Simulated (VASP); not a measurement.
Runs of VASP 6.6.1 on V. The structure is that of space group Fd-3m (No. 227), or close to it. The cells are those of the table. This isn't the form of V at room conditions, which is bcc.

```csv
level,cell,gap on the mesh (eV),pressure (GPa)
PBEsol,"a = 3.477 Å, angles 60.0°, 2 atoms",none,17.8
PBEsol,"a = 3.007 Å, angles 60.0°, 2 atoms",none,178.5
PBEsol+D3(BJ),"a = 3.477 Å, angles 60.0°, 2 atoms",none,11.2
PBEsol,"a = 3.179 Å, angles 60.0°, 2 atoms",none,83.0
PBEsol,"a = 3.608 Å, angles 60.0°, 2 atoms",none,5.0
PBEsol,"a = 3.334 Å, angles 60.0°, 2 atoms",none,(a)
PBEsol,"a = 2.812 Å, angles 60.0°, 2 atoms",none,(b)
```

Alike in all rows: task single point; potentials or basis VASP PAW PBE potentials, release 64 (V_sv); no spin polarisation; k mesh 14 × 14 × 14; cutoff (eV) 500; smearing fermi-dirac 0.08 eV.

Q: Fill in the values left out.

A: (a) 39.8; (b) 393.5.

Caveats: the cell stands under pressure; the PAW data sets were made with another functional, which shifts forces and pressure a little; atoms lie so close that the PAW spheres overlap strongly, which falsifies energies and pressures (at least some runs).

A gap of «none» marks levels without a gap at the run's occupations.

Wall times with 2 atoms in the input: PBEsol single point (6 runs), 19 to 45 s each; PBEsol+D3(BJ) single point, 57 s. They ran on one MPI rank of Intel Xeon (Emerald Rapids) or Intel Xeon 8481C. Launch command: `mpirun -np 1 vasp_std > vasp.out`. The times give a sense of scale, and aren't a controlled comparison. The hosts were shared with other jobs.
